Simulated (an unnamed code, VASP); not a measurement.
BaTiO3: VASP beside the unnamed code

INCAR

```
ALGO = Normal
EDIFF = 1E-8
ENCUT = 520
GGA = PE
ISIF = 2
ISMEAR = -1
LASPH = T
LCHARG = F
LEFG = T
LREAL = F
LWAVE = F
NBANDS = 28
NELM = 80
PREC = Accurate
SIGMA = 0.05
```

File KPOINTS:

```
k-points
0
Gamma
  8 8 8
```

POSCAR

```
BaTiO3
1.0
    3.9841000000      0.0597615000      0.0597615000
    0.0852427500      2.8797370000      2.8883557500
    0.0001312500     -2.7943630000      2.8032442500
Ba Ti O
1 1 3
Direct
    0.0000000000      0.0000000000      0.0000000000
    0.5000000000      0.5079000000      0.5079000000
    0.0000000000      0.4921000000      0.4921000000
    0.5000000000      0.5025100000      0.9937100000
    0.5000000000      0.9937100000      0.5025100000
```

Input for the unnamed code:

```yaml
crystal:
  lattice:
    - [3.9841, 0.0597615, 0.0597615]
    - [0.08524275, 2.879737, 2.88835575]
    - [0.00013125, -2.794363, 2.80324425]
  atoms:
    - { symbol: Ba, position: [0.0, 0.0, 0.0] }
    - { symbol: Ti, position: [0.5, 0.5079, 0.5079] }
    - { symbol: O, position: [0.0, 0.4921, 0.4921] }
    - { symbol: O, position: [0.5, 0.50251, 0.99371] }
    - { symbol: O, position: [0.5, 0.99371, 0.50251] }
kpoints:
  mp_grid: { grid: [8, 8, 8] }
scf:
  occupations: { method: fermi_dirac, width: 0.05 }
hamiltonian:
  xc: pbe
  pseudopotentials: { kind: all_electron, datasets: crystal }
output:
  forces: true
  stress: true
  eigenvalues: true
  efg: { contact_densities: true }
```

Change from the starting cell: equal xy, yz and zx shear strains of +3 %, crystal datasets.

Alike in both runs: task electric field gradients; functional PBE; k mesh 8 × 8 × 8; occupations fermi-dirac, width 0.05 eV; no spin polarisation.

|  | VASP | unnamed code |
| --- | --- | --- |
| version | VASP 6.6.1 | unnamed code |
| potentials or method | VASP PAW PBE potentials, release 64 (Ba_sv, Ti_sv, O), cutoff 520 eV | all-electron PAW with datasets made for the crystal, scalar-relativistic |

The unnamed code gave:

| Quantity | Value |
| --- | --- |
| pressure (GPa) | 2.3 |
| traceless stress, the component that is largest in VASP (GPa) | -3.57 |
| rms of the force components (eV/Å) | 0.100 |
| size of Vzz on the site where it differs most (V/Å²) | 23.3 |

**Question.** What did VASP give for the same quantities?

**Answer.** Pressure (GPa): 4.1; traceless stress, the component that is largest in VASP (GPa): -3.67; rms of the force components (eV/Å): 0.096; size of Vzz on the site where it differs most (V/Å²): 25.4.

Atom by atom the forces differ by 0.009 eV/Å (rms over components). The unnamed code ran all-electron here, and VASP with PAW potentials.

Spin-orbit coupling is off throughout.

Cost of the runs:

|  | VASP | unnamed code |
| --- | --- | --- |
| wall time | not given | 110 s |
| run on | 1 core | 2 threads |
| processor | Intel Xeon 8259CL | Intel Xeon Platinum 8488C (Sapphire Rapids) |
| launch command | `mpirun -np 1 vasp_std > vasp.out` | `dft run input.yaml --threads 2 --pin off --max-ram 6144MiB --backend cpu --events-out ev --progress --plain --runs-dir out` |

Each time is that of a single run on a host shared with other jobs, which can slow it. A time includes anything else that the run computed. The unnamed code was a development build. These times show the scale of the cost.
